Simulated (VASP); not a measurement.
# InP3 (R-3m) in VASP: notebook

The runs below take InP3 through single point, relaxation of cell and atoms, with PBEsol.

Program: VASP 6.6.1. These are calculated values, not measurements. Logs are shortened: lines on timing, memory, paths and dates and some standing lists are left out, and cuts for length are marked.

## Step 1: The cell of the first run

It takes space group R-3m (No. 166, trigonal). The conventional cell has a = 7.488 Å, b = 7.488 Å, c = 10.061 Å, α = 90.00°, β = 90.00°, γ = 120.00°. In (site symmetry 3m) has 6 P at 2.67 to 2.91 Å within 3.5 Å. P (site symmetry m) has 2 P at 2.22 Å and 2 In at 2.67 to 2.91 Å within 3.0 Å.

## Step 2: Single point, PBEsol

Contents of INCAR:

```
SYSTEM = InP3
ALGO = Normal
EDIFF = 1E-6
ENCUT = 520
GGA = PS
ISIF = 2
ISMEAR = 0
LASPH = .True.
LCHARG = .False.
LREAL = .False.
LWAVE = .False.
NBANDS = 38
NELM = 100
PREC = Accurate
SIGMA = 0.1
```

Contents of KPOINTS:

```
k-points
0
Gamma
  6 6 6
  0 0 0
```

Contents of POSCAR:

```
InP3
1.0
    3.7442200370      2.1617264463      3.3537408819
   -3.7442200370      2.1617264463      3.3537408819
    0.0000000000     -4.3234528926      3.3537408819
In P
2 6
Direct
    0.2715192649      0.2715192649      0.2715192649
    0.7284807351      0.7284807351      0.7284807351
    0.7968753717      0.2425799276      0.7968753717
    0.7968753717      0.7968753717      0.2425799276
    0.2425799276      0.7968753717      0.7968753717
    0.2031246283      0.7574200724      0.2031246283
    0.7574200724      0.2031246283      0.2031246283
    0.2031246283      0.2031246283      0.7574200724
```

Potentials or basis: VASP PAW PBE potentials, release 64 (In_d, P).

Launch:

```console
$ cat potpaw_PBE.64/In_d/POTCAR potpaw_PBE.64/P/POTCAR > POTCAR
$ mpirun -np 1 vasp_std > vasp.out
```

OUTCAR:

```text
SYSTEM = InP3
   EDIFF = 1E-6
   ENCUT = 520
   GGA = PS
   ISIF = 2
   ISMEAR = 0
   LASPH = .True.
   LREAL = .False.
   NELM = 100
   PREC = Accurate

 ion  position               nearest neighbor table
   1  0.272  0.272  0.272-   6 2.67   7 2.67   8 2.67   6 2.91   7 2.91   8 2.91
   2  0.728  0.728  0.728-   3 2.67   5 2.67   4 2.67   3 2.91   5 2.91   4 2.91
   3  0.797  0.243  0.797-   8 2.22   7 2.22   2 2.67   2 2.91
   4  0.797  0.797  0.243-   6 2.22   7 2.22   2 2.67   2 2.91
   5  0.243  0.797  0.797-   8 2.22   6 2.22   2 2.67   2 2.91
   6  0.203  0.757  0.203-   4 2.22   5 2.22   1 2.67   1 2.91
   7  0.757  0.203  0.203-   4 2.22   3 2.22   1 2.67   1 2.91
   8  0.203  0.203  0.757-   3 2.22   5 2.22   1 2.67   1 2.91

  LATTYP: Found a trigonal (rhomboedric) cell.
 ALAT       =     5.4717294174
 COS(alpha) =     0.0635092418

  Lattice vectors:

 A1 = (   3.7442200370,   2.1617264463,   3.3537408819)
 A2 = (  -3.7442200370,   2.1617264463,   3.3537408819)
 A3 = (   0.0000000000,  -4.3234528926,   3.3537408819)

Analysis of symmetry for initial positions (statically):
=====================================================================
 Subroutine PRICEL returns:
 Original cell was already a primitive cell.

 Routine SETGRP: Setting up the symmetry group for a
 trigonal (rhombohedral) supercell.

 Subroutine GETGRP returns: Found 12 space group operations
 (whereof 12 operations were pure point group operations)
 out of a pool of 12 trial point group operations.

The static configuration has the point symmetry D_3d.

Analysis of symmetry for dynamics (positions and initial velocities):
=====================================================================
 Subroutine PRICEL returns:
 Original cell was already a primitive cell.

 Routine SETGRP: Setting up the symmetry group for a
 trigonal (rhombohedral) supercell.

 Subroutine GETGRP returns: Found 12 space group operations
 (whereof 12 operations were pure point group operations)
 out of a pool of 12 trial point group operations.

The dynamic configuration has the point symmetry D_3d.

 Subroutine INISYM returns: Found 12 space group operations
 (whereof 12 operations are pure point group operations),
 and found     1 'primitive' translations

----------------------------------------------------------------------------------------
[... 110 lines left out ...]
   NFREE  =      0    steps in history (QN), initial steepest desc. (CG)
   ISIF   =      2    stress and relaxation
   ISYM   =      2    0-nonsym 1-usesym 2-fastsym
   POTIM  = 0.5000    time-step for ionic-motion
   TEBEG  =    0.0;   TEEND  =   0.0 temperature during run
   PSTRESS=    0.0 pullay stress
   NELECT =      56.0000    total number of electrons
   NUPDOWN=      -1.0000    fix difference up-down
   EMIN   =  10.00;   EMAX   =-10.00  energy-range for DOS
   EFERMI =   0.00;   METHOD = LEGACY
   ISMEAR =     0;   SIGMA  =   0.10  broadening in eV -4-tet -1-fermi 0-gaus
   EFERMI_NEDOS =   21; number of points for ismear=-14 and -15
   IALGO  =     38    algorithm
   IMIX   =      4    mixing-type and parameters
     AMIX     =   0.40;   BMIX     =  1.00
     AMIX_MAG =   1.60;   BMIX_MAG =  1.00
  volume/ion in A,a.u.               =      20.36       137.39
  Fermi-wavevector in a.u.,A,eV,Ry     =   1.146894  2.167315 17.896634  1.315365
  Thomas-Fermi vector in A             =   2.283576
   LORBIT       =      0    0 simple, 1 ext, 2 COOP (PROOUT), +10 PAW based schemes
   GGA     = PS    functional components
   LHFCALC =     F    Hartree Fock is set to
   AEXX    =    0.0000 exact exchange contribution
   IVDW    =     0    specifies the selected vdW correction
   LEPSILON=     F    determine dielectric tensor
   LRPA    =     F    only Hartree local field effects (RPA)
 non-spin polarized calculation
 Gauss-broadening in eV      SIGMA  =   0.10
  energy-cutoff  :      520.00
  volume of cell :      162.87
 maximum number of plane-waves:      4399
 NGX is ok and might be reduce to    42
   NGX = 21   NGY = 21   NGZ = 21

 number of electron      56.0000005 magnetization

 Free energy of the ion-electron system (eV)
  ---------------------------------------------------
  ext. energy  EPLUGINS =         0.00000000
  ---------------------------------------------------
  free energy    TOTEN  =       -41.30967584 eV

  energy without entropy =      -41.30571343  energy(sigma->0) =      -41.30769464

 E-fermi :   6.3768     XC(G=0): -10.2074

 val. band max:        6.2587293048   @ k =  -0.3333   0.5000   0.3333
 cond. band min:       6.3991267663   @ k =   0.5000   0.5000   0.0000
 fundamental gap:      0.1403974615
 Fermi energy:         6.3768106773

 k-point     1 :       0.0000    0.0000    0.0000
  band No.  band energies     occupation
      1      -7.9990      2.00000
      2      -7.9990      2.00000
      3      -7.8778      2.00000
      4      -7.8778      2.00000
      5      -7.8008      2.00000
      6      -7.7867      2.00000
[... 973 lines left out ...]
     37      10.9547      0.00000
     38      11.0510      0.00000

 [... further k-points ...]

------------------------ aborting loop because EDIFF is reached ----------------------------------------

  FORCE on cell =-STRESS in cart. coord.  units (eV):
  Direction    XX          YY          ZZ          XY          YZ          ZX
  --------------------------------------------------------------------------------------
  -------------------------------------------------------------------------------------
  Total       -2.0837826     -2.0837826     -1.9629677     -0.0000000      0.0000000      0.0000000
  in kB      -20.4984077    -20.4984077    -19.3099385     -0.0000000      0.0000000      0.0000000
  external PRESSURE =     -20.1022513 kB  Pullay stress =       0.0000000 kB

 VOLUME and BASIS-vectors are now :
 -----------------------------------------------------------------------------
  energy-cutoff  :      520.00
  volume of cell :      162.87
      direct lattice vectors                 reciprocal lattice vectors
     3.744220037  2.161726446  3.353740882     0.133539160  0.077098870  0.099391499
    -3.744220037  2.161726446  3.353740882    -0.133539160  0.077098870  0.099391499
     0.000000000 -4.323452893  3.353740882     0.000000000 -0.154197740  0.099391499

 POSITION                                       TOTAL-FORCE (eV/Angst)
 -----------------------------------------------------------------------------------
      0.00000      0.00000      2.73182         0.000000      0.000000      0.005455
      0.00000      0.00000      7.32941         0.000000      0.000000     -0.005455
      2.07540     -1.19824      6.15858         0.014006     -0.008086      0.013269
      0.00000      2.39647      6.15858         0.000000      0.016172      0.013269
     -2.07540     -1.19824      6.15858        -0.014006     -0.008086      0.013269
     -2.07540      1.19824      3.90265        -0.014006      0.008086     -0.013269
      2.07540      1.19824      3.90265         0.014006      0.008086     -0.013269
      0.00000     -2.39647      3.90265         0.000000     -0.016172     -0.013269
 -----------------------------------------------------------------------------------
    total drift:                                0.000000      0.000000     -0.000000

  FREE ENERGIE OF THE ION-ELECTRON SYSTEM (eV)
  ---------------------------------------------------
  free  energy   TOTEN  =       -41.3096758426 eV

  energy  without entropy=      -41.3057134299  energy(sigma->0) =      -41.30769464
```

OSZICAR:

```text
N       E                     dE             d eps       ncg     rms          rms(c)
DAV:   1     0.466721369697E+03    0.46672E+03   -0.24235E+04  2432   0.155E+03
DAV:   2     0.220680924583E+02   -0.44465E+03   -0.42653E+03  2456   0.390E+02
DAV:   3    -0.385839473057E+02   -0.60652E+02   -0.58721E+02  3036   0.146E+02
DAV:   4    -0.418958109217E+02   -0.33119E+01   -0.32761E+01  3040   0.321E+01
DAV:   5    -0.420403673163E+02   -0.14456E+00   -0.14439E+00  3710   0.720E+00    0.120E+01
DAV:   6    -0.413863390499E+02    0.65403E+00   -0.12632E+00  3512   0.157E+01    0.697E+00
DAV:   7    -0.413164167783E+02    0.69922E-01   -0.56296E-01  3680   0.534E+00    0.164E+00
DAV:   8    -0.413095896079E+02    0.68272E-02   -0.88643E-02  3574   0.269E+00    0.101E+00
DAV:   9    -0.413097069480E+02   -0.11734E-03   -0.67255E-03  3488   0.498E-01    0.346E-01
DAV:  10    -0.413096538137E+02    0.53134E-04   -0.52646E-04  3930   0.181E-01    0.168E-01
DAV:  11    -0.413096800200E+02   -0.26206E-04   -0.10058E-04  3384   0.626E-02    0.930E-02
DAV:  12    -0.413096756407E+02    0.43793E-05   -0.22732E-05  3014   0.269E-02    0.326E-02
DAV:  13    -0.413096758426E+02   -0.20197E-06   -0.35131E-06  2660   0.115E-02
   1 F= -.41309676E+02 E0= -.41307695E+02  d E =-.396241E-02
```

stdout:

```text
POSCAR found type information on POSCAR InP
 POSCAR found :  2 types and       8 ions
 scaLAPACK will be used
 -----------------------------------------------------------------------------
|                                                                             |
|                                                                             |
|     You enforced a specific xc type in the INCAR file but a different       |
|     I HOPE YOU KNOW WHAT YOU ARE DOING!                                     |
|                                                                             |
 -----------------------------------------------------------------------------

 LDA part: xc-table for (Slater+PW92), standard interpolation
 POSCAR, INCAR and KPOINTS ok, starting setup
 FFT: planning ... GRIDC
 FFT: planning ... GRID_SOFT
 FFT: planning ... GRID
 WAVECAR not read
 entering main loop
```

Run time: 8.1 min. Hardware: 1 thread of AMD EPYC, shared host; peak memory 0.31 GiB.

Results:

```
Free energy            : -41.3097 eV
Pressure               : -2.0 GPa
Largest force          : 0.021 eV/Å
Band gap on the k mesh : zero (bands 28 and 29 overlap by 0.63 eV)
```

Forces in eV/Å, atoms in the order of the input:
```
In   0.000  0.000  0.005
In   0.000  0.000 -0.005
P    0.014 -0.008  0.013
P    0.000  0.016  0.013
P   -0.014 -0.008  0.013
P   -0.014  0.008 -0.013
P    0.014  0.008 -0.013
P    0.000 -0.016 -0.013
```

Caveat: semilocal functionals underestimate gaps, so a narrow gap can read as zero; the PAW data sets were made with another functional, which shifts forces and pressure a little; spin-orbit coupling is left out, which moves the levels of the heavy elements.

(Part 1 of 2 ends here.)
